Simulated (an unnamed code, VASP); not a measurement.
Two plane-wave programs on GaN

POSCAR

```
GaN
1.0
    4.5070012150      0.0000000000      0.0000000000
    0.0000000000     -4.5070012150      0.0000000000
    0.0000000000      0.0000000000     -4.5070012150
Ga N
4 4
Direct
    0.0000000000      0.5000000000      0.5798757273
    0.5000000000      0.0000000000      0.5000000000
    0.5000000000      0.5000000000      0.0000000000
    0.0000000000      0.0000000000      0.0000000000
    0.7500000000      0.7500000000      0.7500000000
    0.2500000000      0.2500000000      0.7500000000
    0.2500000000      0.7500000000      0.2500000000
    0.7500000000      0.2500000000      0.2500000000
```

File INCAR.step1:

```
SYSTEM = GaN
ALGO = Normal
EDIFF = 1E-4
ENCUT = 520
GGA = PE
ISMEAR = 0
LASPH = .True.
LCHARG = .False.
LREAL = .False.
LWAVE = .True.
NBANDS = 46
NELM = 100
PREC = Accurate
SIGMA = 0.05
```

INCAR.step2

```
SYSTEM = GaN
ALGO = Normal
EDIFF = 1E-6
ENCUT = 520
ISIF = 2
ISMEAR = 0
ISTART = 1
LASPH = .True.
LCHARG = .False.
LMIXTAU = .True.
LREAL = .False.
LWAVE = .False.
METAGGA = R2SCAN
NBANDS = 46
NELM = 100
PREC = Accurate
SIGMA = 0.05
```

Contents of KPOINTS:

```
k-points
0
Gamma
  6 6 6
  0 0 0
```

Input for the unnamed code:

```yaml
crystal:
  lattice:
    - [4.507001215, 0.0, 0.0]
    - [0.0, -4.507001215, 0.0]
    - [0.0, 0.0, -4.507001215]
  atoms:
    - { symbol: Ga, position: [0.0, 0.5, 0.5798757273] }
    - { symbol: Ga, position: [0.5, 0.0, 0.5] }
    - { symbol: Ga, position: [0.5, 0.5, 0.0] }
    - { symbol: Ga, position: [0.0, 0.0, 0.0] }
    - { symbol: "N", position: [0.75, 0.75, 0.75] }
    - { symbol: "N", position: [0.25, 0.25, 0.75] }
    - { symbol: "N", position: [0.25, 0.75, 0.25] }
    - { symbol: "N", position: [0.75, 0.25, 0.25] }
basis:
  ecutwfc: 500
kpoints:
  mp_grid: { grid: [6, 6, 6] }
hamiltonian:
  xc: r2scan
scf:
  occupations: { method: gaussian, width: 0.05 }
output:
  forces: true
  stress: true
  eigenvalues: true
```

Alike in both runs: task single point; functional r2SCAN; k mesh 6 × 6 × 6; occupations gaussian, width 0.05 eV; no spin polarisation.

```csv
,VASP,unnamed code
version,VASP 6.6.1,unnamed code
potentials or method,"VASP PAW PBE potentials, release 64 (Ga_d, N), cutoff 520 eV","scalar-relativistic, plane waves, PAW"
valence electrons in the cell,72,72
```

|  | VASP | unnamed code | unnamed code less VASP |
| --- | --- | --- | --- |
| gap on the k mesh at the Fermi level (eV) | 1.67 | 1.69 | +0.013 |
| least direct gap on the mesh (eV) | 1.67 | 1.69 | +0.013 |
| pressure (GPa) | 3.6 | 2.7 | -0.95 |
| traceless stress, the component that is largest in VASP (GPa) | 5.97 | 5.72 | -0.248 |
| rms of the force components (eV/Å) | 1.535 | 1.507 | -0.0276 |

VASP's potentials were made for PBE, not for r2SCAN. Atom by atom the forces differ by 0.029 eV/Å (rms over components).

Run times:

|  | unnamed code | VASP |
| --- | --- | --- |
| wall time | 14 s | not given |
| run on | 2 threads | 1 core |
| processor | Intel Xeon Platinum 8488C (Sapphire Rapids) | AMD EPYC 7R13 (Zen 3) |
| launch command | `dft run input.yaml --threads 2 --pin off --max-ram 5120MiB --backend cpu --events-out ev --progress --plain --runs-dir out` | `mpirun -np 1 vasp_std > vasp.out` |

Each run was timed once on a host shared with other jobs, which can slow it. A time includes anything else that the run computed. The unnamed code was a development build. These times show the scale of the cost.
